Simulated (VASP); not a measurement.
Crystal: ZnSe.

```xyz
2
Lattice="0.0000 2.8338 2.8338 2.8338 0.0000 2.8338 2.8338 2.8338 0.0000" Properties=species:S:1:pos:R:3 pbc="T T T"
Zn    0.0000    0.0000    0.0000
Se    1.4169    1.4169    1.4169
```

- Program: VASP 6.6.1
- Task: relaxation of cell and atoms
- Functional: PBE
- Potentials or basis: VASP PAW PBE potentials, release 64 (Zn, Se)
- Cutoff: 500 eV
- k mesh: 6 × 6 × 6
- Occupations: gaussian, width 0.01 eV
- Spin: no spin polarisation

At the start: pressure 2.4 GPa; volume 22.76 Å³/atom.

Task: How do energy, volume and symmetry change on relaxing?

Result: Over 3 steps the energy falls by 6.2 meV/atom and the volume is 23.63 Å³/atom (+3.9 %); space group F-43m (No. 216, to 0.1 Å) before and after.

Step by step:
```
step  energy change (eV)  largest force (eV/Å)  pressure (GPa)  volume (Å³)
   1              0.0000                0.0000            2.37        45.51
   2             -0.0116                0.0000           -0.58        47.77
   3             -0.0125                0.0000            0.01        47.27
```

Final structure:
```
CELL_PARAMETERS angstrom
0.00000 2.86972 2.86972
2.86972 0.00000 2.86972
2.86972 2.86972 0.00000
ATOMIC_POSITIONS crystal
Zn 0.00000 0.00000 0.00000
Se 0.25000 0.25000 0.25000
```

The PBE cell relaxation behind this (2 atoms in its input) took 14 s of wall time on one MPI rank of Intel Xeon 8481C. The command was `mpirun -np 1 vasp_std > vasp.out`. The host was shared with other jobs, which can slow a run.
